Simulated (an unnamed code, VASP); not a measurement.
**Si5Ni13: VASP beside the unnamed code**

```
CELL_PARAMETERS angstrom
3.46125 0.00000 0.00000
0.00000 4.89494 0.00000
0.00000 0.00000 24.78988
ATOMIC_POSITIONS crystal
Si 0.00000 0.50000 0.30974
Si 0.00000 0.00000 0.40108
Si 0.00000 0.50000 0.50000
Si 0.00000 0.00000 0.59892
Si 0.00000 0.50000 0.69026
Ni 0.00000 0.00000 0.30512
Ni 0.50000 0.74824 0.34980
Ni 0.50000 0.25176 0.34980
Ni 0.00000 0.50000 0.40301
Ni 0.50000 0.24856 0.45037
Ni 0.50000 0.75144 0.45037
Ni 0.00000 0.00000 0.50000
Ni 0.50000 0.75144 0.54963
Ni 0.50000 0.24856 0.54963
Ni 0.00000 0.50000 0.59699
Ni 0.50000 0.25176 0.65020
Ni 0.50000 0.74824 0.65020
Ni 0.00000 0.00000 0.69488
```

Alike in both runs: functional PBEsol; k mesh 10 × 7 × 1; occupations gaussian, width 0.1 eV; no spin polarisation.

The unnamed code relaxed the structure, and its values are those at the end. VASP's run is a single point on that final structure, the one shown.

|  | VASP | unnamed code |
| --- | --- | --- |
| version | VASP 6.6.1 | unnamed code |
| potentials or method | VASP PAW PBE potentials, release 64 (Si, Ni) | scalar-relativistic, plane waves, PAW |
| plane-wave cutoff (eV) | 520 | 420 |
| valence electrons in the cell | 150 | 254 |

VASP gave:

* gap on the k mesh at the Fermi level (eV): none
* rms of the force components (eV/Å): 0.007

Q: Which values does the unnamed code return?

A: gap on the k mesh at the Fermi level (eV): none; rms of the force components (eV/Å): 0.001.

VASP's potentials were made for PBE, not for PBEsol. A gap of «none» marks a metal or a gap that the smearing closes. With one functional, cell and mesh, what is left measures potentials, basis and numerics. VASP's potentials hold 150 valence electrons a cell and the unnamed code's 254, so a difference there can come from the potentials and not from the codes.

Time and hardware:

- unnamed code: 278 s of wall time on 4 threads of an Intel Xeon at 2.7 GHz, started by `dft run input.yaml --threads 4 --pin off --max-ram 10240MiB --backend cpu --events-out ev --progress --plain --runs-dir out`.

Each run was timed once on a host shared with other jobs, which can slow it. The unnamed code's time covers its whole relaxation, of 5 steps. The unnamed code was a development build. These times show the scale of the cost.
